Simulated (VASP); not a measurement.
# Sr2TlCuO5 (P4/mmm) in VASP: single point with LDA+U

Aim: the single point of Sr2TlCuO5 with LDA+U.

Program: VASP 6.6.1. These are calculated values, not measurements. Logs are shortened: lines on timing, memory, paths and dates and some standing lists are left out, and cuts for length are marked.

## (1) The cell of the first run

It takes space group P4/mmm (No. 123, tetragonal). The conventional cell has a = 3.741 Å, b = 3.741 Å, c = 9.120 Å, α = 90.00°, β = 90.00°, γ = 90.00°. Within 2.5 Å of Cu (site symmetry 4/mmm) lie 6 O at 1.87 to 2.45 Å. Within 2.8 Å of O (site symmetry 4mm) lie 1 Tl at 2.11 Å and 1 Cu at 2.45 Å and 4 Sr at 2.69 Å. O (site symmetry mmm) has 2 Cu at 1.87 Å within 2.5 Å. Within 3.4 Å of O (site symmetry 4/mmm) lie 2 Sr at 2.61 Å and 4 Tl at 2.65 Å and 8 O at 3.38 Å. Sr (site symmetry 4mm) has 9 O at 2.61 to 2.70 Å and 4 Cu at 3.29 Å within 3.4 Å. Within 2.8 Å of Tl (site symmetry 4/mmm) lie 6 O at 2.11 to 2.65 Å.

## (2) Single point, LDA+U, collinear spin

Input file INCAR:

```
SYSTEM = Sr2TlCuO5
ALGO = Normal ; EDIFF = 1E-6
ENCUT = 600 ; GGA = CA
GGA_COMPAT = .False. ; ISIF = 2
ISMEAR = 0 ; ISPIN = 2
LASPH = .True. ; LCHARG = .True.
LDAU = .True. ; LDAUJ = 0 0 0 0
LDAUL = 2 -1 -1 -1 ; LDAUPRINT = 1
LDAUTYPE = 2 ; LDAUU = 3 0 0 0
LELF = .True. ; LMAXMIX = 4
LORBIT = 11 ; LREAL = .False.
LVHAR = .True. ; LWAVE = .False.
MAGMOM = 0.02 0.02 0.02 -0.05 0.12 -0.05 0 0 0.01 ; NBANDS = 51
NELM = 200 ; PREC = Accurate
SIGMA = 0.05
```

Input file KPOINTS:

```
k-points
0
Gamma
  5 5 2
  0 0 0
```

Input file POSCAR:

```
Sr2TlCuO5
1.0
    3.7407811600      0.0000000000      0.0000000000
    0.0000000000      3.7407811600      0.0000000000
    0.0000000000      0.0000000000      9.1200424000
Cu O Sr Tl
1 5 2 1
Direct
    0.0000000000      0.0000000000      0.5000000000
    0.0000000000      0.0000000000      0.2311850000
    0.0000000000      0.0000000000      0.7688150000
    0.0000000000      0.5000000000      0.5000000000
    0.5000000000      0.5000000000      0.0000000000
    0.5000000000      0.0000000000      0.5000000000
    0.5000000000      0.5000000000      0.2860850000
    0.5000000000      0.5000000000      0.7139150000
    0.0000000000      0.0000000000      0.0000000000
```

Potentials or basis: VASP PAW LDA potentials, release 64 (Cu, O, Sr_sv, Tl_d).

Command:

```console
cat potpaw_LDA.64/Cu/POTCAR potpaw_LDA.64/O/POTCAR potpaw_LDA.64/Sr_sv/POTCAR potpaw_LDA.64/Tl_d/POTCAR > POTCAR
mpirun -np 1 vasp_std > vasp.out
```

OUTCAR:

```text
SYSTEM = Sr2TlCuO5
   EDIFF = 1E-6
   ENCUT = 600
   GGA = CA
   ISIF = 2
   ISMEAR = 0
   ISPIN = 2
   LASPH = .True.
   LORBIT = 11
   LREAL = .False.
   NELM = 200
   PREC = Accurate

 ion  position               nearest neighbor table
   1  0.000  0.000  0.500-   4 1.87   6 1.87   4 1.87   6 1.87   7 3.29   7 3.29   8 3.29   8 3.29
                             7 3.29   8 3.29   7 3.29   8 3.29
   2  0.000  0.000  0.231-   9 2.11   7 2.69   7 2.69   7 2.69   7 2.69
   3  0.000  0.000  0.769-   9 2.11   8 2.69   8 2.69   8 2.69   8 2.69
   4  0.000  0.500  0.500-   1 1.87   1 1.87   8 2.70   7 2.70   7 2.70   8 2.70
   5  0.500  0.500  0.000-   7 2.61   8 2.61   9 2.65   9 2.65   9 2.65   9 2.65
   6  0.500  0.000  0.500-   1 1.87   1 1.87   8 2.70   7 2.70   8 2.70   7 2.70
   7  0.500  0.500  0.286-   5 2.61   2 2.69   2 2.69   2 2.69   2 2.69   6 2.70   6 2.70   4 2.70
                             4 2.70   1 3.29   1 3.29   1 3.29   1 3.29   9 3.72   9 3.72   9 3.72
   8  0.500  0.500  0.714-   5 2.61   3 2.69   3 2.69   3 2.69   3 2.69   6 2.70   6 2.70   4 2.70
                             4 2.70   1 3.29   1 3.29   1 3.29   1 3.29   9 3.72   9 3.72   9 3.72
   9  0.000  0.000  0.000-   3 2.11   2 2.11   5 2.65   5 2.65   5 2.65   5 2.65   7 3.72   8 3.72
                             8 3.72   7 3.72   8 3.72   7 3.72   7 3.72   8 3.72

  LATTYP: Found a simple tetragonal cell.
 ALAT       =     3.7407811600
 C/A-ratio  =     2.4380047936

  Lattice vectors:

 A1 = (   3.7407811600,   0.0000000000,   0.0000000000)
 A2 = (   0.0000000000,   3.7407811600,   0.0000000000)
 A3 = (   0.0000000000,   0.0000000000,   9.1200424000)

Analysis of symmetry for initial positions (statically):
=====================================================================
 Subroutine PRICEL returns:
 Original cell was already a primitive cell.

 Routine SETGRP: Setting up the symmetry group for a
 simple tetragonal supercell.

 Subroutine GETGRP returns: Found 16 space group operations
 (whereof 16 operations were pure point group operations)
 out of a pool of 16 trial point group operations.

The static configuration has the point symmetry D_4h.

Analysis of symmetry for dynamics (positions and initial velocities):
=====================================================================
 Subroutine PRICEL returns:
 Original cell was already a primitive cell.

 Routine SETGRP: Setting up the symmetry group for a
 simple tetragonal supercell.

 Subroutine GETGRP returns: Found 16 space group operations
 (whereof 16 operations were pure point group operations)
 out of a pool of 16 trial point group operations.

The dynamic configuration has the point symmetry D_4h.

Analysis of structural, dynamic, and magnetic symmetry:
=====================================================================
 Subroutine PRICEL returns:
 Original cell was already a primitive cell.

 Routine SETGRP: Setting up the symmetry group for a
 simple tetragonal supercell.

 Subroutine GETGRP returns: Found 16 space group operations
 (whereof 16 operations were pure point group operations)
 out of a pool of 16 trial point group operations.

The overall configuration has the point symmetry D_4h.

 Subroutine INISYM returns: Found 16 space group operations
 (whereof 16 operations are pure point group operations),
 and found     1 'primitive' translations

----------------------------------------------------------------------------------------

                                     Primitive cell

  volume of cell :     127.6208

  direct lattice vectors                    reciprocal lattice vectors
     3.740781160  0.000000000  0.000000000     0.267323844  0.000000000  0.000000000
     0.000000000  3.740781160  0.000000000     0.000000000  0.267323844  0.000000000
     0.000000000  0.000000000  9.120042400     0.000000000  0.000000000  0.109648613

  length of vectors
     3.740781160  3.740781160  9.120042400     0.267323844  0.267323844  0.109648613

  position of ions in fractional coordinates (direct lattice)
     0.000000000  0.000000000  0.500000000
     0.000000000  0.000000000  0.231185000
     0.000000000  0.000000000  0.768815000
     0.000000000  0.500000000  0.500000000
     0.500000000  0.500000000  0.000000000
     0.500000000  0.000000000  0.500000000
     0.500000000  0.500000000  0.286085000
     0.500000000  0.500000000  0.713915000
     0.000000000  0.000000000  0.000000000

  ion indices of the primitive-cell ions
   primitive index   ion index
                 1           1
                 2           2
                 3           3
[... 80 lines left out ...]
   ISMEAR =     0;   SIGMA  =   0.05  broadening in eV -4-tet -1-fermi 0-gaus
   EFERMI_NEDOS =   21; number of points for ismear=-14 and -15
   IALGO  =     38    algorithm
   IMIX   =      4    mixing-type and parameters
     AMIX     =   0.40;   BMIX     =  1.00
     AMIX_MAG =   1.60;   BMIX_MAG =  1.00
  volume/ion in A,a.u.               =      14.18        95.69
  Fermi-wavevector in a.u.,A,eV,Ry     =   1.365143  2.579747 25.356039  1.863616
  Thomas-Fermi vector in A             =   2.491397
   LORBIT       =     11    0 simple, 1 ext, 2 COOP (PROOUT), +10 PAW based schemes
 LDA+U is selected, type is set to LDAUTYPE =  2
   angular momentum for each species LDAUL =     2   -1   -1   -1
   U (eV)           for each species LDAUU =   3.0  0.0  0.0  0.0
   J (eV)           for each species LDAUJ =   0.0  0.0  0.0  0.0
   GGA     = CA    functional components
   LHFCALC =     F    Hartree Fock is set to
   AEXX    =    0.0000 exact exchange contribution
   IVDW    =     0    specifies the selected vdW correction
   LEPSILON=     F    determine dielectric tensor
   LRPA    =     F    only Hartree local field effects (RPA)
 spin polarized calculation
 Gauss-broadening in eV      SIGMA  =   0.05
  energy-cutoff  :      600.00
  volume of cell :      127.62
 maximum number of plane-waves:      4316
 NGX is ok and might be reduce to    30

 number of electron      74.0000003 magnetization      -0.0000990

atom =   1  type =  1  l = 2

 onsite density matrix

spin component  1

  0.9846  0.0000 -0.0000  0.0000 -0.0000
  0.0000  0.9734 -0.0000 -0.0000 -0.0000
 -0.0000 -0.0000  0.9411 -0.0000  0.0000
  0.0000 -0.0000 -0.0000  0.9734 -0.0000
 -0.0000 -0.0000  0.0000 -0.0000  0.7196

spin component  2

  0.9846 -0.0000 -0.0000 -0.0000 -0.0000
 -0.0000  0.9734  0.0000  0.0000  0.0000
 -0.0000  0.0000  0.9411  0.0000  0.0000
 -0.0000  0.0000  0.0000  0.9734  0.0000
 -0.0000  0.0000  0.0000  0.0000  0.7196

 occupancies and eigenvectors

  o =  0.7196  v =  0.0000  0.0000 -0.0000  0.0000  1.0000  0.0000  0.0000  0.0000  0.0000  0.0000      0.0000  0.0000  0.0000  0.0000  0.0000  0.0000  0.0000  0.0000  0.0000  0.0000
  o =  0.7196  v =  0.0000  0.0000  0.0000  0.0000  0.0000  0.0000  0.0000  0.0000  0.0000 -1.0000      0.0000  0.0000  0.0000  0.0000  0.0000  0.0000  0.0000  0.0000  0.0000  0.0000
  o =  0.9411  v =  0.0000  0.0000  0.0000  0.0000  0.0000  0.0000 -0.0000 -1.0000  0.0000 -0.0000      0.0000  0.0000  0.0000  0.0000  0.0000  0.0000  0.0000  0.0000  0.0000  0.0000
  o =  0.9411  v =  0.0000  0.0000 -1.0000  0.0000 -0.0000  0.0000  0.0000  0.0000  0.0000  0.0000      0.0000  0.0000  0.0000  0.0000  0.0000  0.0000  0.0000  0.0000  0.0000  0.0000
  o =  0.9734  v =  0.0000  0.0000  0.0000  0.0000  0.0000  0.0000 -0.0657 -0.0000 -0.9978 -0.0000      0.0000  0.0000  0.0000  0.0000  0.0000  0.0000  0.0000  0.0000  0.0000  0.0000
  o =  0.9734  v =  0.0000  0.0000  0.0000  0.0000  0.0000  0.0000 -0.9978  0.0000  0.0657 -0.0000      0.0000  0.0000  0.0000  0.0000  0.0000  0.0000  0.0000  0.0000  0.0000  0.0000
  o =  0.9734  v =  0.0000 -0.0876  0.0000  0.9962  0.0000  0.0000  0.0000  0.0000  0.0000  0.0000      0.0000  0.0000  0.0000  0.0000  0.0000  0.0000  0.0000  0.0000  0.0000  0.0000
  o =  0.9734  v =  0.0000 -0.9962 -0.0000 -0.0876  0.0000  0.0000  0.0000  0.0000  0.0000  0.0000      0.0000  0.0000  0.0000  0.0000  0.0000  0.0000  0.0000  0.0000  0.0000  0.0000
  o =  0.9846  v =  0.0000  0.0000  0.0000  0.0000  0.0000  1.0000  0.0000  0.0000  0.0000  0.0000      0.0000  0.0000  0.0000  0.0000  0.0000  0.0000  0.0000  0.0000  0.0000  0.0000
  o =  0.9846  v =  1.0000  0.0000  0.0000  0.0000  0.0000  0.0000  0.0000  0.0000  0.0000  0.0000      0.0000  0.0000  0.0000  0.0000  0.0000  0.0000  0.0000  0.0000  0.0000  0.0000

 number of electron      74.0000003 magnetization       0.0000609

 Free energy of the ion-electron system (eV)
  ---------------------------------------------------
  ext. energy  EPLUGINS =         0.00000000
  ---------------------------------------------------
  free energy    TOTEN  =       -54.11264301 eV

  energy without entropy =      -54.10271543  energy(sigma->0) =      -54.10767922

 E-fermi :   2.6123     XC(G=0): -11.2092

 val. band max:        2.5721342381   @ k =   0.4000   0.2000   0.0000
 cond. band min:       2.6179663813   @ k =   0.2000   0.2000   0.0000
 fundamental gap:      0.0458321432
 Fermi energy:         2.6122648368

 spin component 1

 k-point     1 :       0.0000    0.0000    0.0000
  band No.  band energies     occupation
      1     -29.3760      1.00000
      2     -29.3607      1.00000
      3     -15.1269      1.00000
      4     -13.6871      1.00000
      5     -13.4200      1.00000
      6     -13.1340      1.00000
[... 613 lines left out ...]
     48      12.2835      0.00000
     49      12.2939      0.00000
 Fermi energy:         2.6122648368

 spin component 2

 k-point     1 :       0.0000    0.0000    0.0000
  band No.  band energies     occupation
      1     -29.3760      1.00000
      2     -29.3607      1.00000
      3     -15.1269      1.00000
      4     -13.6871      1.00000
      5     -13.4199      1.00000
      6     -13.1340      1.00000
[... 613 lines left out ...]
     48      12.2836      0.00000
     49      12.2939      0.00000
 [bands above 49 left out]

------------------------ aborting loop because EDIFF is reached ----------------------------------------

  FORCE on cell =-STRESS in cart. coord.  units (eV):
  Direction    XX          YY          ZZ          XY          YZ          ZX
  --------------------------------------------------------------------------------------
  -------------------------------------------------------------------------------------
  Total       -8.3864294     -8.3864294     -7.7595012      0.0000000      0.0000000      0.0000000
  in kB     -105.2849311   -105.2849311    -97.4143468      0.0000000      0.0000000      0.0000000
  external PRESSURE =    -102.6614030 kB  Pullay stress =       0.0000000 kB

 VOLUME and BASIS-vectors are now :
 -----------------------------------------------------------------------------
  energy-cutoff  :      600.00
  volume of cell :      127.62
      direct lattice vectors                 reciprocal lattice vectors
     3.740781160  0.000000000  0.000000000     0.267323844  0.000000000  0.000000000
     0.000000000  3.740781160  0.000000000     0.000000000  0.267323844  0.000000000
     0.000000000  0.000000000  9.120042400     0.000000000  0.000000000  0.109648613

 POSITION                                       TOTAL-FORCE (eV/Angst)
 -----------------------------------------------------------------------------------
      0.00000      0.00000      4.56002        -0.000000     -0.000000     -0.000000
      0.00000      0.00000      2.10842        -0.000000      0.000000     -0.320041
      0.00000      0.00000      7.01163         0.000000     -0.000000      0.320041
      0.00000      1.87039      4.56002        -0.000000     -0.000000     -0.000000
      1.87039      1.87039      0.00000        -0.000000     -0.000000     -0.000000
      1.87039      0.00000      4.56002        -0.000000     -0.000000     -0.000000
      1.87039      1.87039      2.60911        -0.000000     -0.000000      0.079615
      1.87039      1.87039      6.51094        -0.000000      0.000000     -0.079615
      0.00000      0.00000      0.00000        -0.000000     -0.000000     -0.000000
 -----------------------------------------------------------------------------------
    total drift:                                0.000000      0.000000     -0.000000

  FREE ENERGIE OF THE ION-ELECTRON SYSTEM (eV)
  ---------------------------------------------------
  free  energy   TOTEN  =       -54.1126430087 eV

  energy  without entropy=      -54.1027154310  energy(sigma->0) =      -54.10767922

 total charge

# of ion       s       p       d       tot
------------------------------------------
    1        0.400   0.497   9.161  10.059
    2        1.555   3.335   0.000   4.890
    3        1.555   3.335   0.000   4.890
    4        1.550   3.381   0.000   4.931
    5        1.560   3.271   0.000   4.831
    6        1.550   3.381   0.000   4.931
    7        2.004   5.787   0.213   8.005
    8        2.004   5.787   0.213   8.005
    9        0.901   0.471   9.752  11.123
--------------------------------------------------
tot         13.079  29.245  19.340  61.664

 magnetization (x)

# of ion       s       p       d       tot
------------------------------------------
    1       -0.000  -0.000  -0.000  -0.000
    2       -0.000   0.000   0.000   0.000
    3       -0.000   0.000   0.000   0.000
    4        0.000   0.000   0.000   0.000
    5        0.000   0.000   0.000   0.000
    6        0.000   0.000   0.000   0.000
    7        0.000   0.000   0.000   0.000
    8        0.000   0.000   0.000   0.000
    9       -0.000  -0.000   0.000   0.000
--------------------------------------------------
tot          0.000   0.000   0.000   0.000
```

It took 7.2 min on 1 thread of Intel Xeon 8259CL, shared host; peak memory 0.33 GiB.

Results:

```yaml
Free_energy: -54.1126 eV
Pressure: -10.3 GPa
Largest_force: 0.320 eV/Å
Band_gap_on_the_k_mesh: zero (filled and empty bands overlap)
Net_moment: 0.00 μB per cell
Valence_electrons_inside_the_program's_atomic_spheres: Cu 10.06; O 4.89, 4.93, 4.83 (each value once); Sr 8.01; Tl 11.12
```

Forces on the atoms (eV/Å):
```
Cu   0.000  0.000  0.000
O    0.000  0.000 -0.320
O    0.000  0.000  0.320
O    0.000  0.000  0.000
O    0.000  0.000  0.000
O    0.000  0.000  0.000
Sr   0.000  0.000  0.080
Sr   0.000  0.000 -0.080
Tl   0.000  0.000  0.000
```

Stress tensor (GPa, compression positive):
```
-10.53   0.00   0.00
  0.00 -10.53   0.00
  0.00   0.00  -9.74
```

Levels at points of the mesh, in eV from the Fermi level:
Spin up:
```csv
k point,band 33,band 34,band 35,band 36,band 37,band 38,band 39,band 40,band 41,band 42
"(0.00, 0.00, 0.00)",-0.74,-0.56,-0.56,-0.45,-0.44,-0.44,1.57,4.95,5.79,6.12
"(0.00, 0.00, 0.50)",-0.87,-0.66,-0.49,-0.49,-0.42,-0.42,1.86,4.99,5.21,5.72
```
Spin down:
| k point | band 34 | band 35 | band 36 | band 37 | band 38 | band 39 | band 40 | band 41 |
| --- | --- | --- | --- | --- | --- | --- | --- | --- |
| (0.00, 0.00, 0.00) | -0.56 | -0.56 | -0.45 | -0.44 | -0.44 | 1.57 | 4.95 | 5.79 |
| (0.00, 0.00, 0.50) | -0.66 | -0.49 | -0.49 | -0.42 | -0.42 | 1.86 | 4.99 | 5.21 |

Eigenvalues of the final occupation matrices:
```tsv
site	spin	trace	eigenvalues
site 1 d	1	4.59	0.72 0.94 0.97 0.97 0.98
site 1 d	2	4.59	0.72 0.94 0.97 0.97 0.98
```

Caveat: the cell stands under tension; spin-orbit coupling is left out, which moves the levels of the heavy elements.

The gap in the log of VASP goes by the Fermi energy; the results here count the filled bands.